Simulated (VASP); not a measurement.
The system is Be3Te2S.

```
Be Te S
1.0
     2.89662   -3.85542    0.00000
     2.89662    3.85542    0.00000
     0.00000    0.00000    5.05225
Be Te S
3 2 1
Direct
  0.00000 0.50000 0.00000
  0.50000 0.00000 0.00000
  0.50000 0.50000 0.00000
  0.00000 0.50000 0.50000
  0.50000 0.00000 0.50000
  0.00000 0.00000 0.00000
```

The cell was generated, and may not be a known phase.

* Program: VASP 6.6.1
* Task: relaxation of cell and atoms
* Functional: PBE
* Potentials or basis: VASP PAW PBE potentials, release 64 (Be, Te, S)
* Cutoff: 600 eV
* k mesh: 3 × 3 × 3
* Occupations: gaussian, width 0.15 eV
* Spin: no spin polarisation

At the start: pressure -2.1 GPa; volume 18.81 Å³/atom.

How do energy, volume and symmetry change on relaxing?

Over 5 steps the energy falls by 98.7 meV/atom and the volume is 18.30 Å³/atom (-2.7 %); space group Cmmm (No. 65, to 0.1 Å) before and after.

Step by step:
```csv
step,energy change (eV),largest force (eV/Å),pressure (GPa),volume (Å³)
1,0.0000,0.0000,-2.14,112.84
2,-0.4488,0.0000,0.28,108.56
3,-0.5070,0.0000,2.44,106.47
4,-0.5921,0.0000,0.37,109.69
5,-0.5922,0.0000,0.30,109.82
```

Final structure:
```yaml
crystal:
  lattice:
    - [2.73347, -3.62049, 0.00000]
    - [2.73347, 3.62049, 0.00000]
    - [0.00000, 0.00000, 5.54819]
  atoms:
    - { symbol: Be, position: [0.00000, 0.50000, 0.00000] }
    - { symbol: Be, position: [0.50000, 0.00000, 0.00000] }
    - { symbol: Be, position: [0.50000, 0.50000, 0.00000] }
    - { symbol: Te, position: [0.00000, 0.50000, 0.50000] }
    - { symbol: Te, position: [0.50000, 0.00000, 0.50000] }
    - { symbol: S, position: [0.00000, 0.00000, 0.00000] }
```

Caveat: the k points lie up to 0.48 Å⁻¹ apart in the final cell, too coarse for converged energies and pressures of a metal.

Timing: the PBE cell relaxation behind this (6 atoms in its input) took 1.8 min (wall time) on one MPI rank of Intel Xeon 8481C. The command was `mpirun -np 1 vasp_std > vasp.out`. The host was shared with other jobs, which can slow a run.
